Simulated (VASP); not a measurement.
# Co in VASP: further runs

Runs on Co. Level: PBE. Tasks: single point.

Program: VASP 6.6.1. These are calculated values, not measurements. Logs are shortened: lines on timing, memory, paths and dates and some standing lists are left out, and cuts for length are marked.

**1. The cell of the first run**

The cell holds a slab with vacuum, 7 atoms: a = 2.493 Å, b = 2.493 Å, c = 28.111 Å, α = 90.00°, β = 90.00°, γ = 120.00°.

**2. Single point, PBE, collinear spin, ferromagnetic start**

INCAR reads:

```
PREC     = Accurate       # precision mode
ENCUT    = 520            # plane-wave cutoff, eV
EDIFF    = 1E-7           # SCF threshold, eV
ISMEAR   = -1             # smearing method
SIGMA    = 0.1            # smearing width, eV
LREAL    = F              # projectors in reciprocal space
LASPH    = T              # aspherical terms in the spheres
NELM     = 150            # most SCF steps
ALGO     = Normal         # electronic algorithm
ISIF     = 2              # what is computed and relaxed
LWAVE    = F              # write WAVECAR
LCHARG   = F              # write CHGCAR
ISPIN    = 2              # spin polarisation
MAGMOM   = 1.7 1.7 1.7 1.7 1.7 1.7 1.7 # initial moments
LORBIT   = 11             # projections on sites
LMAXMIX  = 4              # l up to which the mixer works
LDIPOL   = T            
IDIPOL   = 3            
DIPOL    = 0.5 0.5 0.500
GGA      = PE             # functional
NBANDS   = 44             # bands
```

KPOINTS reads:

```
Automatic mesh
0
Gamma
  15 15 1
```

POSCAR reads:

```
Co
1.0
    2.4930397862      0.0000000000      0.0000000000
   -1.2465198931      2.1590357875      0.0000000000
    0.0000000000      0.0000000000     28.1108000000
Co
7
Direct
    0.0000000000      0.0000000000      0.2860076755
    0.3333333333      0.6666666667      0.3557477327
    0.0000000000      0.0000000000      0.4284136853
    0.3333333333      0.6666666667      0.5000000910
    0.0000000000      0.0000000000      0.5715863955
    0.3333333333      0.6666666667      0.6442522157
    0.0000000000      0.0000000000      0.7139922043
```

Potentials or basis: VASP PAW PBE potentials, release 64 (Co).

Launch:

```bash
cat potpaw_PBE.64/Co/POTCAR > POTCAR
mpirun -np 1 vasp_std > vasp.out
```

OUTCAR:

```text
PREC = Accurate
   ENCUT = 520
   EDIFF = 1E-7
   ISMEAR = -1
   LREAL = F
   LASPH = T
   NELM = 150
   ISIF = 2
   ISPIN = 2
   LORBIT = 11
   GGA = PE

 ion  position               nearest neighbor table
   1  0.000  0.000  0.286-   2 2.43   2 2.43   2 2.43
   2  0.333  0.667  0.356-   1 2.43   1 2.43   1 2.43   3 2.50   3 2.50   3 2.50
   3  0.000  0.000  0.428-   4 2.47   4 2.47   4 2.47   2 2.50   2 2.50   2 2.50
   4  0.333  0.667  0.500-   5 2.47   5 2.47   5 2.47   3 2.47   3 2.47   3 2.47
   5  0.000  0.000  0.572-   4 2.47   4 2.47   4 2.47   6 2.50   6 2.50   6 2.50
   6  0.333  0.667  0.644-   7 2.43   7 2.43   7 2.43   5 2.50   5 2.50   5 2.50
   7  0.000  0.000  0.714-   6 2.43   6 2.43   6 2.43

  LATTYP: Found a hexagonal cell.
 ALAT       =     2.4930397862
 C/A-ratio  =    11.2757125480

  Lattice vectors:

 A1 = (   2.4930397862,   0.0000000000,   0.0000000000)
 A2 = (  -1.2465198931,   2.1590357875,   0.0000000000)
 A3 = (   0.0000000000,   0.0000000000,  28.1108000000)

Analysis of symmetry for initial positions (statically):
=====================================================================
 Subroutine PRICEL returns:
 Original cell was already a primitive cell.

 Routine SETGRP: Setting up the symmetry group for a
 hexagonal supercell.

 Subroutine GETGRP returns: Found 12 space group operations
 (whereof 12 operations were pure point group operations)
 out of a pool of 24 trial point group operations.

The static configuration has the point symmetry D_3h.

Analysis of symmetry for dynamics (positions and initial velocities):
=====================================================================
 Subroutine PRICEL returns:
 Original cell was already a primitive cell.

 Routine SETGRP: Setting up the symmetry group for a
 hexagonal supercell.

 Subroutine GETGRP returns: Found 12 space group operations
 (whereof 12 operations were pure point group operations)
 out of a pool of 24 trial point group operations.

The dynamic configuration has the point symmetry D_3h.

Analysis of structural, dynamic, and magnetic symmetry:
=====================================================================
 Subroutine PRICEL returns:
 Original cell was already a primitive cell.

 Routine SETGRP: Setting up the symmetry group for a
 hexagonal supercell.

 Subroutine GETGRP returns: Found 12 space group operations
 (whereof 12 operations were pure point group operations)
 out of a pool of 24 trial point group operations.

The overall configuration has the point symmetry D_3h.

 Subroutine INISYM returns: Found 12 space group operations
 (whereof 12 operations are pure point group operations),
 and found     1 'primitive' translations

----------------------------------------------------------------------------------------

                                     Primitive cell

  volume of cell :     151.3081

  direct lattice vectors                    reciprocal lattice vectors
     2.493039786  0.000000000  0.000000000     0.401116743  0.231584860  0.000000000
    -1.246519893  2.159035788  0.000000000     0.000000000  0.463169719  0.000000000
     0.000000000  0.000000000 28.110800000     0.000000000  0.000000000  0.035573516

  length of vectors
     2.493039786  2.493039786 28.110800000     0.463169719  0.463169719  0.035573516

  position of ions in fractional coordinates (direct lattice)
     0.000000000  0.000000000  0.286007676
     0.333333333  0.666666667  0.355747733
     0.000000000  0.000000000  0.428413685
     0.333333333  0.666666667  0.500000091
     0.000000000  0.000000000  0.571586395
     0.333333333  0.666666667  0.644252216
     0.000000000  0.000000000  0.713992204

  ion indices of the primitive-cell ions
   primitive index   ion index
                 1           1
                 2           2
                 3           3
                 4           4
                 5           5
                 6           6
                 7           7

[... 58 lines left out ...]
   ions per type =               7
   NGX,Y,Z   is equivalent  to a cutoff of  13.34, 13.34, 12.42 a.u.
   NGXF,Y,Z  is equivalent  to a cutoff of  26.67, 26.67, 24.84 a.u.
 SYSTEM =  unknown system
   PREC   = accura    normal or accurate (medium, high low for compatibility)
   ISTART =      0    job   : 0-new  1-cont  2-samecut
   ICHARG =      2    charge: 1-file 2-atom 10-const
   ISPIN  =      2    spin polarized calculation?
   LNONCOLLINEAR =      F non collinear calculations
   LSORBIT =      F    spin-orbit coupling
   LASPH  =      T    aspherical Exc in radial PAW
   ENCUT  =  520.0 eV  38.22 Ry    6.18 a.u.   4.64  4.64 52.27*2*pi/ulx,y,z
   NELM   =    150;   NELMIN=  2; NELMDL= -5     # of ELM steps
   EDIFF  = 0.1E-06   stopping-criterion for ELM
   LREAL  =      F    real-space projection
   EDIFFG = 0.1E-05   stopping-criterion for IOM
   NSW    =      0    number of steps for IOM
   IBRION =     -1    ionic relax: 0-MD 1-quasi-New 2-CG
   NFREE  =      0    steps in history (QN), initial steepest desc. (CG)
   ISIF   =      2    stress and relaxation
   ISYM   =      2    0-nonsym 1-usesym 2-fastsym
   POTIM  = 0.5000    time-step for ionic-motion
   TEBEG  =    0.0;   TEEND  =   0.0 temperature during run
   PSTRESS=    0.0 pullay stress
   NELECT =      63.0000    total number of electrons
   NUPDOWN=      -1.0000    fix difference up-down
   EMIN   =  10.00;   EMAX   =-10.00  energy-range for DOS
   EFERMI =   0.00;   METHOD = LEGACY
   ISMEAR =    -1;   SIGMA  =   0.10  broadening in eV -4-tet -1-fermi 0-gaus
   EFERMI_NEDOS =   21; number of points for ismear=-14 and -15
   IALGO  =     38    algorithm
   IMIX   =      4    mixing-type and parameters
     AMIX     =   0.40;   BMIX     =  1.00
     AMIX_MAG =   1.60;   BMIX_MAG =  1.00
  volume/ion in A,a.u.               =      21.62       145.87
  Fermi-wavevector in a.u.,A,eV,Ry     =   1.222459  2.310112 20.332624  1.494406
  Thomas-Fermi vector in A             =   2.357605
   LORBIT       =     11    0 simple, 1 ext, 2 COOP (PROOUT), +10 PAW based schemes
   GGA     = PE    functional components
   LHFCALC =     F    Hartree Fock is set to
   AEXX    =    0.0000 exact exchange contribution
   IVDW    =     0    specifies the selected vdW correction
   LEPSILON=     F    determine dielectric tensor
   LRPA    =     F    only Hartree local field effects (RPA)
 spin polarized calculation
  energy-cutoff  :      520.00
  volume of cell :      151.31
 maximum number of plane-waves:      4114
 NGX is ok and might be reduce to    20

 dipolmoment           0.000000      0.000000      0.000000 electrons x Angstroem

 number of electron      62.9999995 magnetization      11.5664844

 dipolmoment           0.000000      0.000000     -0.000000 electrons x Angstroem

 Free energy of the ion-electron system (eV)
  ---------------------------------------------------
  ext. energy  EPLUGINS =         0.00000000
  ---------------------------------------------------
  free energy    TOTEN  =       -47.93684287 eV

  energy without entropy =      -47.72159636  energy(sigma->0) =      -47.82921961

 E-fermi :   2.7711     XC(G=0):  -7.4068

 val. band max:        2.7622942104   @ k =   0.1333   0.1333   0.0000
 cond. band min:       2.7793314979   @ k =   0.2000   0.0000   0.0000
 fundamental gap:      0.0170372875
 Fermi energy:         2.7710724206

 spin component 1

 k-point     1 :       0.0000    0.0000    0.0000
  band No.  band energies     occupation
      1      -5.9748      1.00000
      2      -5.4958      1.00000
      3      -4.7116      1.00000
      4      -3.7072      1.00000
      5      -2.8683      1.00000
      6      -2.4892      1.00000
[... 1093 lines left out ...]
     42       6.9872      0.00000
     43       9.9828      0.00000

 [... further k-points ...]

 spin component 2

 k-point     1 :       0.0000    0.0000    0.0000
  band No.  band energies     occupation
      1      -5.9756      1.00000
      2      -5.4875      1.00000
      3      -4.6830      1.00000
      4      -3.6061      1.00000
      5      -2.5316      1.00000
      6      -1.8028      1.00000
[... 1093 lines left out ...]
     42       7.8272      0.00000
     43      10.7183      0.00000

 [... further k-points ...]

 [bands above 43 left out]

------------------------ aborting loop because EDIFF is reached ----------------------------------------

 vacuum level on the upper side and lower side of the slab       (xc-potential included)         0.004         0.004

  FORCE on cell =-STRESS in cart. coord.  units (eV):
  Direction    XX          YY          ZZ          XY          YZ          ZX
  --------------------------------------------------------------------------------------
  -------------------------------------------------------------------------------------
  Total       -1.5335162     -1.5335162     -0.3382851      0.0000000      0.0000000      0.0000000
  in kB      -16.2381557    -16.2381557     -3.5820460      0.0000000      0.0000000      0.0000000
  external PRESSURE =     -12.0194525 kB  Pullay stress =       0.0000000 kB

 VOLUME and BASIS-vectors are now :
 -----------------------------------------------------------------------------
  energy-cutoff  :      520.00
  volume of cell :      151.31
      direct lattice vectors                 reciprocal lattice vectors
     2.493039786  0.000000000  0.000000000     0.401116743  0.231584860  0.000000000
    -1.246519893  2.159035788  0.000000000     0.000000000  0.463169719  0.000000000
     0.000000000  0.000000000 28.110800000     0.000000000  0.000000000  0.035573516

 POSITION                                       TOTAL-FORCE (eV/Angst)
 -----------------------------------------------------------------------------------
      0.00000      0.00000      8.03990        -0.000000     -0.000000      0.032916
     -0.00000      1.43936     10.00035         0.000000      0.000000     -0.007975
      0.00000      0.00000     12.04305         0.000000     -0.000000      0.001476
     -0.00000      1.43936     14.05540         0.000000      0.000000      0.000000
      0.00000      0.00000     16.06775         0.000000     -0.000000     -0.001476
     -0.00000      1.43936     18.11045         0.000000      0.000000      0.007975
      0.00000      0.00000     20.07089        -0.000000     -0.000000     -0.032916
 -----------------------------------------------------------------------------------
    total drift:                               -0.000000      0.000000     -0.000006

  FREE ENERGIE OF THE ION-ELECTRON SYSTEM (eV)
  ---------------------------------------------------
  free  energy   TOTEN  =       -47.9368428720 eV

  energy  without entropy=      -47.7215963575  energy(sigma->0) =      -47.82921961

 vacuum level on the upper side and lower side of the slab         7.709         7.709

 total charge

# of ion       s       p       d       tot
------------------------------------------
    1        0.486   0.411   7.240   8.137
    2        0.489   0.526   7.268   8.283
    3        0.487   0.516   7.261   8.264
    4        0.489   0.523   7.262   8.274
    5        0.487   0.516   7.261   8.264
    6        0.489   0.526   7.268   8.283
    7        0.486   0.411   7.240   8.137
--------------------------------------------------
tot          3.411   3.429  50.800  57.641

 magnetization (x)

# of ion       s       p       d       tot
------------------------------------------
    1       -0.010  -0.039   1.787   1.738
    2       -0.015  -0.054   1.733   1.664
    3       -0.014  -0.054   1.695   1.627
    4       -0.014  -0.053   1.704   1.637
    5       -0.014  -0.054   1.695   1.627
    6       -0.015  -0.054   1.733   1.664
    7       -0.010  -0.039   1.787   1.738
--------------------------------------------------
tot         -0.092  -0.347  12.134  11.694
```

It took 22 min on 1 thread of AMD EPYC 7R13, shared host; peak memory 0.48 GiB.

What came out:

- Free energy: -47.9368 eV
- Largest force: 0.033 eV/Å
- Net moment: 11.57 μB per cell
- Site moments: Co +1.74, +1.66, +1.63, +1.64 (each value once) μB
- Valence electrons inside the program's atomic spheres: Co 8.14, 8.28, 8.26, 8.27 (each value once)

Forces in eV/Å, atoms in the order of the input:
```
Co   0.000  0.000  0.033
Co   0.000  0.000 -0.008
Co   0.000  0.000  0.001
Co   0.000  0.000  0.000
Co   0.000  0.000 -0.001
Co   0.000  0.000  0.008
Co   0.000  0.000 -0.033
```

(Part 1 of 2 ends here.)
